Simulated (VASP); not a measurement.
Set up this calculation in VASP 6.6.1, as the native input.

```yaml
Task: single point
Functional: revPBE
Potentials_or_basis: VASP PAW PBE potentials, release 64 (Mn_pv)
Cutoff: 520 eV
k_mesh: 26 × 26 × 26
Occupations: fermi-dirac, width 0.1 eV
Spin: no spin polarisation
Dipole_correction: no
Further_INCAR_settings: ALGO = Normal; EDIFF = 1e-06; NBANDS = 12
```

The structure of Mn lies in POSCAR:

```
Mn
1.0
   -1.3994475500      1.3994475500      1.3994475500
    1.3994475500     -1.3994475500      1.3994475500
    1.3994475500      1.3994475500     -1.3994475500
Mn
1
Direct
    0.0000000000      0.0000000000      0.0000000000
```

This isn't the form of Mn at room conditions, which is a 58-atom cubic cell.

One way to write it, as run:

INCAR

```
ALGO = Normal ; EDIFF = 1E-6
ENCUT = 520 ; GGA = RE
ISIF = 2 ; ISMEAR = -1
LASPH = T ; LCHARG = F
LREAL = F ; LWAVE = F
NBANDS = 12 ; NELM = 80
PREC = Accurate ; SIGMA = 0.1
```

KPOINTS

```
k-points
0
Gamma
  26 26 26
```

Potentials or basis: VASP PAW PBE potentials, release 64 (Mn_pv).

Run with:

```sh
$ cat potpaw_PBE.64/Mn_pv/POTCAR > POTCAR
$ mpirun -np 1 vasp_std > vasp.out
```

Results of the run:

| Property | Result |
| --- | --- |
| Pressure | -0.1 GPa |
| Band gap on the k mesh | zero (an odd number of electrons rules out a gap without spin polarisation) |

Caveat: the PAW data sets were made with another functional, which shifts forces and pressure a little; the run has no spin polarisation.

Run time: 48 s on 1 thread of Intel(R) Xeon(R) Platinum 8259CL CPU @ 2.50GHz (Skylake/Cascade Lake) (shared host), peak memory 0.18 GiB.
